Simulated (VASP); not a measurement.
# Cd (Im-3m) in VASP: notebook

Cd is run at these levels: r2SCAN0, revpbe exchange, lda correlation, r2SCAN; tasks: single point.

All numbers are computed with VASP 6.6.1; they aren't measurements. Logs are shortened: lines on timing, memory, paths and dates and some standing lists are left out, and cuts for length are marked.

**1. The cell of the first run**

Symmetry: Im-3m, No. 229, cubic system. Conventional cell: a = 3.569 Å, b = 3.569 Å, c = 3.569 Å, α = 90.00°, β = 90.00°, γ = 90.00°. Within 4.1 Å of Cd (site symmetry m-3m) lie 14 Cd at 3.09 to 3.57 Å.

This isn't the form of Cd at room conditions, which is hcp.

**2. Single point, r2SCAN0**

POSCAR

```
Cd
1.0
   -1.7843220000      1.7843220000      1.7843220000
    1.7843220000     -1.7843220000      1.7843220000
    1.7843220000      1.7843220000     -1.7843220000
Cd
1
Direct
    0.0000000000      0.0000000000      0.0000000000
```

INCAR.step1

```
PREC     = Accurate       # precision mode
ENCUT    = 520            # plane-wave cutoff, eV
EDIFF    = 1E-5           # SCF threshold, eV
ISMEAR   = -1             # smearing method
SIGMA    = 0.05           # smearing width, eV
LREAL    = F              # projectors in reciprocal space
LASPH    = T              # aspherical terms in the spheres
NELM     = 100            # most SCF steps
ALGO     = Normal         # electronic algorithm
ISIF     = 2              # what is computed and relaxed
LWAVE    = T              # write WAVECAR
NBANDS   = 12             # bands
GGA      = PE             # functional
```

INCAR.step2

```
PREC     = Accurate       # precision mode
ENCUT    = 520            # plane-wave cutoff, eV
EDIFF    = 1E-6           # SCF threshold, eV
ISMEAR   = -1             # smearing method
SIGMA    = 0.05           # smearing width, eV
LREAL    = F              # projectors in reciprocal space
LASPH    = T              # aspherical terms in the spheres
NELM     = 100            # most SCF steps
ALGO     = Normal         # electronic algorithm
ISIF     = 2              # what is computed and relaxed
LWAVE    = F              # write WAVECAR
LCHARG   = T              # write CHGCAR
METAGGA  = R2SCAN         # meta-GGA
LHFCALC  = T              # exact exchange
AEXX     = 0.25           # exact-exchange fraction
LMIXTAU  = T            
PRECFOCK = Normal       
LELF     = T              # ELF
LVHAR    = T            
NBANDS   = 12             # bands
ISTART   = 1
```

KPOINTS

```
regular mesh
0
Gamma
  6 6 6
```

Potentials or basis: VASP PAW PBE potentials, release 64 (Cd).

Started as:

```console
$ cat potpaw_PBE.64/Cd/POTCAR > POTCAR
$ cp INCAR.step1 INCAR
$ mpirun -np 1 vasp_std > vasp.out
$ cp INCAR.step2 INCAR
$ mpirun -np 1 vasp_std > vasp.out
```

OUTCAR:

```text
PREC = Accurate
   ENCUT = 520
   EDIFF = 1E-6
   ISMEAR = -1
   LREAL = F
   LASPH = T
   NELM = 100
   ISIF = 2
   METAGGA = R2SCAN
   LHFCALC = T
   AEXX = 0.25
   PRECFOCK = Normal
   ISTART = 1

 ion  position               nearest neighbor table
   1  0.000  0.000  0.000-

  LATTYP: Found a body centered cubic cell.
 ALAT       =     3.5686440000

  Lattice vectors:

 A1 = (  -1.7843220000,   1.7843220000,   1.7843220000)
 A2 = (   1.7843220000,  -1.7843220000,   1.7843220000)
 A3 = (   1.7843220000,   1.7843220000,  -1.7843220000)

Analysis of symmetry for initial positions (statically):
=====================================================================
 Subroutine PRICEL returns:
 Original cell was already a primitive cell.

 Routine SETGRP: Setting up the symmetry group for a
 body centered cubic supercell.

 Subroutine GETGRP returns: Found 48 space group operations
 (whereof 48 operations were pure point group operations)
 out of a pool of 48 trial point group operations.

The static configuration has the point symmetry O_h .

Analysis of symmetry for dynamics (positions and initial velocities):
=====================================================================
 Subroutine PRICEL returns:
 Original cell was already a primitive cell.

 Routine SETGRP: Setting up the symmetry group for a
 body centered cubic supercell.

 Subroutine GETGRP returns: Found 48 space group operations
 (whereof 48 operations were pure point group operations)
 out of a pool of 48 trial point group operations.

The dynamic configuration has the point symmetry O_h .

 Subroutine INISYM returns: Found 48 space group operations
 (whereof 48 operations are pure point group operations),
 and found     1 'primitive' translations

----------------------------------------------------------------------------------------

                                     Primitive cell

  volume of cell :      22.7237

  direct lattice vectors                    reciprocal lattice vectors
    -1.784322000  1.784322000  1.784322000     0.000000000  0.280218481  0.280218481
     1.784322000 -1.784322000  1.784322000     0.280218481  0.000000000  0.280218481
     1.784322000  1.784322000 -1.784322000     0.280218481  0.280218481  0.000000000

  length of vectors
     3.090536361  3.090536361  3.090536361     0.396288776  0.396288776  0.396288776

  position of ions in fractional coordinates (direct lattice)
     0.000000000  0.000000000  0.000000000

  ion indices of the primitive-cell ions
   primitive index   ion index
                 1           1

----------------------------------------------------------------------------------------

 KPOINTS: regular mesh

Automatic generation of k-mesh.
 Grid dimensions read from file:
 generate k-points for:    6    6    6

 Generating k-lattice:

  Cartesian coordinates                     Fractional coordinates (reciprocal lattice)
     0.000000000  0.046703080  0.046703080     0.166666667  0.000000000  0.000000000
     0.046703080  0.000000000  0.046703080     0.000000000  0.166666667  0.000000000
     0.046703080  0.046703080  0.000000000     0.000000000  0.000000000  0.166666667

  Length of vectors
     0.066048129  0.066048129  0.066048129

  Shift w.r.t. Gamma in fractional coordinates (k-lattice)
     0.000000000  0.000000000  0.000000000

 Subroutine IBZKPT returns following result:
 ===========================================

 Found     16 irreducible k-points:

 Following reciprocal coordinates:
            Coordinates               Weight
  0.000000  0.000000  0.000000      1.000000
  0.166667  0.000000  0.000000     12.000000
  0.333333  0.000000  0.000000     12.000000
  0.500000  0.000000  0.000000      6.000000
  0.166667  0.166667  0.000000     24.000000
  0.333333  0.166667  0.000000     48.000000
[... 8 lines left out ...]
  0.500000  0.500000  0.333333     12.000000
  0.500000  0.500000  0.500000      1.000000
   k-points           NKPTS =     16   k-points in BZ     NKDIM =    216   number of bands    NBANDS=     12
   number of dos      NEDOS =    301   number of ions     NIONS =      1
   total plane-waves  NPLWV =  13824
   dimension x,y,z NGX =    24 NGY =   24 NGZ =   24
   dimension x,y,z NGXF=    48 NGYF=   48 NGZF=   48
   ions per type =               1
   NGX,Y,Z   is equivalent  to a cutoff of  12.91, 12.91, 12.91 a.u.
   NGXF,Y,Z  is equivalent  to a cutoff of  25.82, 25.82, 25.82 a.u.
 SYSTEM =  unknown system
   PREC   = accura    normal or accurate (medium, high low for compatibility)
   ISTART =      1    job   : 0-new  1-cont  2-samecut
   ICHARG =      0    charge: 1-file 2-atom 10-const
   ISPIN  =      1    spin polarized calculation?
   LNONCOLLINEAR =      F non collinear calculations
   LSORBIT =      F    spin-orbit coupling
   LASPH  =      T    aspherical Exc in radial PAW
   ENCUT  =  520.0 eV  38.22 Ry    6.18 a.u.   5.75  5.75  5.75*2*pi/ulx,y,z
[... 70 lines left out ...]
      6      -7.8631      2.00000
      7      19.5198      0.00000
      8      19.5198      0.00000
      9      19.5198      0.00000
     10      20.6648      0.00000
     11      20.6648      0.00000
     12      20.6648      0.00000

 k-point     2 :       0.1667    0.0000    0.0000
  band No.  band energies     occupation
      1      -9.1763      2.00000
      2      -9.1043      2.00000
      3      -8.8476      2.00000
      4      -8.5427      2.00000
      5      -8.4657      2.00000
      6      -6.9674      2.00000
      7      14.0905      0.00000
      8      17.3038      0.00000
      9      17.6188      0.00000
     10      18.6705      0.00000
     11      19.1390      0.00000
     12      20.8833      0.00000

 k-point     3 :       0.3333    0.0000    0.0000
  band No.  band energies     occupation
      1      -9.3355      2.00000
      2      -9.3260      2.00000
      3      -8.5379      2.00000
      4      -8.4526      2.00000
      5      -8.3155      2.00000
      6      -4.1921      2.00000
      7       7.2372      0.00000
      8      14.5641      0.00000
      9      14.8084      0.00000
     10      17.7527      0.00000
     11      18.3839      0.00000
     12      23.5670      0.00000

 k-point     4 :       0.5000    0.0000    0.0000
  band No.  band energies     occupation
      1      -9.4806      2.00000
      2      -9.4137      2.00000
      3      -8.4934      2.00000
      4      -8.4440      2.00000
      5      -8.0278      2.00000
      6      -0.1982      2.00000
      7       1.2855      2.00000
      8      13.3918      0.00000
      9      13.9201      0.00000
     10      17.4408      0.00000
     11      18.2137      0.00000
     12      25.4164      0.00000

 k-point     5 :       0.1667    0.1667    0.0000
  band No.  band energies     occupation
      1      -9.2628      2.00000
      2      -9.1235      2.00000
      3      -8.6329      2.00000
      4      -8.5911      2.00000
      5      -8.4414      2.00000
      6      -5.0788      2.00000
      7      10.8502      0.00000
      8      11.3410      0.00000
      9      15.1424      0.00000
     10      19.3398      0.00000
     11      20.5929      0.00000
     12      22.8138      0.00000
[... 108 lines left out ...]
      1      -9.1808      2.00000
      2      -9.0880      2.00000
      3      -8.9405      2.00000
      4      -8.4632      2.00000
      5      -8.1959      2.00000
      6       0.4872      2.00000
      7       6.0398      0.00000
      8       6.4461      0.00000
      9      15.2869      0.00000
     10      15.7743      0.00000
     11      19.5079      0.00000
     12      21.1239      0.00000

 k-point    14 :      -0.3333    0.3333    0.3333
  band No.  band energies     occupation
      1      -9.2946      2.00000
      2      -9.1353      2.00000
      3      -8.5151      2.00000
      4      -8.5151      2.00000
      5      -8.3707      2.00000
      6      -0.4942      2.00000
      7       9.1202      0.00000
      8       9.1202      0.00000
      9      11.1728      0.00000
     10      12.2583      0.00000
     11      19.3654      0.00000
     12      26.4409      0.00000

 k-point    15 :       0.5000    0.5000    0.3333
  band No.  band energies     occupation
      1      -9.4228      2.00000
      2      -9.3487      2.00000
      3      -8.4859      2.00000
      4      -8.3467      2.00000
      5      -8.1015      2.00000
      6       4.3572      0.00000
      7       4.4164      0.00000
      8       8.0482      0.00000
      9      11.2023      0.00000
     10      14.4531      0.00000
     11      14.6014      0.00000
     12      25.9866      0.00000

 k-point    16 :       0.5000    0.5000    0.5000
  band No.  band energies     occupation
      1      -9.5816      2.00000
      2      -9.5816      2.00000
      3      -8.1258      2.00000
      4      -8.1257      2.00000
      5      -8.1257      2.00000
      6       6.9390      0.00000
      7       6.9390      0.00000
      8       6.9390      0.00000
      9       9.6939      0.00000
     10      11.3719      0.00000
     11      11.3719      0.00000
     12      28.8681      0.00000

------------------------ aborting loop because EDIFF is reached ----------------------------------------

  FORCE on cell =-STRESS in cart. coord.  units (eV):
  Direction    XX          YY          ZZ          XY          YZ          ZX
  --------------------------------------------------------------------------------------
  -------------------------------------------------------------------------------------
  Total       -0.2503345     -0.2503345     -0.2503345      0.0000000      0.0000000      0.0000000
  in kB      -17.6502794    -17.6502794    -17.6502794      0.0000000      0.0000000      0.0000000
  external PRESSURE =     -17.6502794 kB  Pullay stress =       0.0000000 kB

 VOLUME and BASIS-vectors are now :
 -----------------------------------------------------------------------------
  energy-cutoff  :      520.00
  volume of cell :       22.72
      direct lattice vectors                 reciprocal lattice vectors
    -1.784322000  1.784322000  1.784322000     0.000000000  0.280218481  0.280218481
     1.784322000 -1.784322000  1.784322000     0.280218481  0.000000000  0.280218481
     1.784322000  1.784322000 -1.784322000     0.280218481  0.280218481  0.000000000

 POSITION                                       TOTAL-FORCE (eV/Angst)
 -----------------------------------------------------------------------------------
      0.00000      0.00000      0.00000         0.000000      0.000000      0.000000
 -----------------------------------------------------------------------------------
    total drift:                               -0.000000      0.000000      0.000000

  FREE ENERGIE OF THE ION-ELECTRON SYSTEM (eV)
  ---------------------------------------------------
  free  energy   TOTEN  =       -15.4433607739 eV

  energy  without entropy=      -15.4402365704  energy(sigma->0) =      -15.44179867
```

Run time: 35 min. Hardware: 1 thread of Intel Xeon Platinum 8488C (Sapphire Rapids), shared host; peak memory 0.15 GiB.

Results:

```
Free energy            : -15.4434 eV
Pressure               : -1.8 GPa
Band gap on the k mesh : zero (bands 6 and 7 overlap by 5.65 eV)
```

Caveat: the k points lie up to 0.41 Å⁻¹ apart, too coarse for converged energies and pressures of a metal; the PAW data sets were made with another functional, which shifts forces and pressure a little.

**3. Single point, revpbe exchange, lda correlation**

This run uses another cell than the first one, of 20.00 Å³/atom.

INCAR

```
ALGO = Normal
EDIFF = 1E-6
ENCUT = 500
GGA = LIBXC
GGA_COMPAT = F
ISIF = 2
ISMEAR = -1
LASPH = T
LCHARG = F
LIBXC1 = GGA_X_PBE_R
LIBXC2 = LDA_C_PW
LREAL = F
LWAVE = F
NBANDS = 12
NELM = 120
PREC = Accurate
SIGMA = 0.01
```

KPOINTS

```
Automatic mesh
0
Gamma
  10 10 10
  0.5 0.5 0.5
```

POSCAR

```
Cd
1.0
   -1.7098871724      1.7098871724      1.7098871724
    1.7098871724     -1.7098871724      1.7098871724
    1.7098871724      1.7098871724     -1.7098871724
Cd
1
Direct
    0.0000000000      0.0000000000      0.0000000000
```

Potentials or basis: VASP PAW PBE potentials, release 64 (Cd).

Started as:

```console
$ cat potpaw_PBE.64/Cd/POTCAR > POTCAR
$ mpirun -np 1 vasp_std > vasp.out
```

It took 18 s on 1 thread of Intel Xeon 8259CL, shared host; peak memory 0.14 GiB.

Results (log left out):

* Free energy: 0.8735 eV
* Pressure: 20.9 GPa
* Band gap on the k mesh: zero (bands 6 and 7 overlap by 3.15 eV)

Levels at points of the mesh, in eV from the Fermi level:
```tsv
k point	band 2	band 3	band 4	band 5	band 6	band 7	band 8	band 9	band 10	band 11
(0.05, 0.05, 0.05)	-9.97	-9.80	-9.21	-9.21	-9.07	13.70	13.70	13.99	16.54	17.57
```

Caveat: the cell stands under pressure; the PAW data sets were made with another functional, which shifts forces and pressure a little.

**4. Single point, r2SCAN (20.91 Å³/atom)**

This run uses another cell than the first one, of 20.91 Å³/atom.

POSCAR

```
Cd
1.0
   -1.7354116400      1.7354116400      1.7354116400
    1.7354116400     -1.7354116400      1.7354116400
    1.7354116400      1.7354116400     -1.7354116400
Cd
1
Direct
    0.0000000000      0.0000000000      0.0000000000
```

INCAR.step1

```
SYSTEM = Cd
ALGO = Normal
EDIFF = 1E-5
ENCUT = 550
GGA = PE
GGA_COMPAT = .False.
ISMEAR = -1
LASPH = .True.
LCHARG = .False.
LREAL = .False.
LWAVE = .True.
NBANDS = 12
NELM = 120
PREC = Accurate
SIGMA = 0.01
```

INCAR.step2

```
SYSTEM = Cd
ALGO = Normal
EDIFF = 1E-6
ENCUT = 550
GGA_COMPAT = .False.
ISIF = 2
ISMEAR = -1
ISTART = 1
LASPH = .True.
LCHARG = .True.
LELF = .True.
LMIXTAU = .True.
LREAL = .False.
LVHAR = .True.
LWAVE = .False.
METAGGA = R2SCAN
NBANDS = 12
NELM = 120
PREC = Accurate
SIGMA = 0.01
```

KPOINTS

```
k-points
0
Gamma
  10 10 10
  0 0 0
```

Started as:

```console
$ cat potpaw_PBE.64/Cd/POTCAR > POTCAR
$ cp INCAR.step1 INCAR
$ mpirun -np 1 vasp_std > vasp.out
$ cp INCAR.step2 INCAR
$ mpirun -np 1 vasp_std > vasp.out
```

Wall time 54 s (1 thread of Intel Xeon 8259CL, shared host); peak memory 0.14 GiB.

It converged, with:

```yaml
Free_energy: -20.0065 eV
Pressure: 3.3 GPa
Band_gap_on_the_k_mesh: zero (bands 6 and 7 overlap by 4.48 eV)
```

Levels at points of the mesh, in eV from the Fermi level:
| k point | band 3 | band 4 | band 5 | band 6 | band 7 | band 8 | band 9 | band 10 |
| --- | --- | --- | --- | --- | --- | --- | --- | --- |
| (0.00, 0.00, 0.00) | -10.22 | -9.91 | -9.49 | -9.49 | 16.11 | 16.11 | 16.11 | 17.63 |
| (0.50, 0.00, 0.00) | -9.53 | -9.46 | -9.00 | -2.78 | -1.13 | 9.93 | 10.42 | 14.23 |
| (0.50, 0.50, 0.50) | -9.12 | -9.12 | -9.12 | 3.36 | 3.36 | 3.36 | 6.45 | 8.13 |

Caveat: the cell stands under pressure; the PAW data sets were made with another functional, which shifts forces and pressure a little.

**5. Single point, revpbe exchange, lda correlation, collinear spin (26.13 Å³/atom)**

This run uses another cell than the first one, of 26.13 Å³/atom.

INCAR

```
ALGO = Normal
EDIFF = 1E-6
ENCUT = 500
GGA = LIBXC
GGA_COMPAT = F
ISIF = 2
ISMEAR = 1
ISPIN = 2
LASPH = T
LCHARG = F
LIBXC1 = GGA_X_PBE_R
LIBXC2 = LDA_C_PW
LORBIT = 11
LREAL = F
LWAVE = F
MAGMOM = 0.5
NBANDS = 16
NELM = 200
PREC = Accurate
SIGMA = 0.15
```

KPOINTS

```
k-points
0
Gamma
  10 10 10
```

POSCAR

```
Cd
1.0
   -1.8694155189      1.8694155189      1.8694155189
    1.8694155189     -1.8694155189      1.8694155189
    1.8694155189      1.8694155189     -1.8694155189
Cd
1
Direct
    0.0000000000      0.0000000000      0.0000000000
```

Started as:

```console
$ cat potpaw_PBE.64/Cd/POTCAR > POTCAR
$ mpirun -np 1 vasp_std > vasp.out
```

Run time: 49 s. Hardware: 1 thread of Intel Xeon 8259CL, shared host; peak memory 0.16 GiB.

It converged, with:

| Quantity | Value |
| --- | --- |
| Free energy | 0.4320 eV |
| Pressure | 5.1 GPa |
| Band gap on the k mesh | zero (filled and empty bands overlap) |
| Net moment | 0.00 μB per cell |
| Valence electrons inside the program's atomic spheres | Cd 10.31 |

Levels at points of the mesh, in eV from the Fermi level:
Spin up:
```tsv
k point	band 4	band 5	band 6	band 7	band 8	band 9
(0.00, 0.00, 0.00)	-8.69	-8.69	-7.55	13.71	13.71	13.71
(0.50, 0.00, 0.00)	-8.68	-8.39	-1.34	-1.30	8.17	9.42
(0.50, 0.50, 0.50)	-8.46	-8.46	3.28	3.28	3.28	3.94
```
Spin down:
```
           k point  band 4  band 5  band 6  band 7  band 8  band 9
(0.00, 0.00, 0.00)   -8.69   -8.69   -7.55   13.71   13.71   13.71
(0.50, 0.00, 0.00)   -8.68   -8.39   -1.34   -1.30    8.17    9.42
(0.50, 0.50, 0.50)   -8.46   -8.46    3.28    3.28    3.28    3.94
```

Caveat: the cell stands under pressure; the PAW data sets were made with another functional, which shifts forces and pressure a little.

**6. The runs side by side**

```tsv
level	spin	cell	k mesh	cutoff (eV)	smearing	grid for exact exchange (PRECFOCK)	share of exact exchange	gap on the mesh (eV)	pressure (GPa)
r2SCAN0	off	a = 3.091 Å, angles 109.5°, 1 atom	6 × 6 × 6	520	fermi-dirac 0.05 eV	Normal	0.25	none	-1.8
revpbe exchange, lda correlation	off	a = 2.962 Å, angles 109.5°, 1 atom	10 × 10 × 10, shifted	500	fermi-dirac 0.01 eV	-	-	none	20.9
r2SCAN	off	a = 3.006 Å, angles 109.5°, 1 atom	10 × 10 × 10	550	fermi-dirac 0.01 eV	-	-	none	3.3
revpbe exchange, lda correlation	collinear	a = 3.238 Å, angles 109.5°, 1 atom	10 × 10 × 10	500	methfessel-paxton 0.15 eV	-	-	none	5.1
```

Alike in all rows: task single point; potentials or basis VASP PAW PBE potentials, release 64 (Cd).

Caveats: some runs use coarse meshes; the PAW data sets were made with another functional, which shifts forces and pressure a little; the cell stands under pressure (at least some runs).

Absolute energies hang on the potentials; compare differences alone.
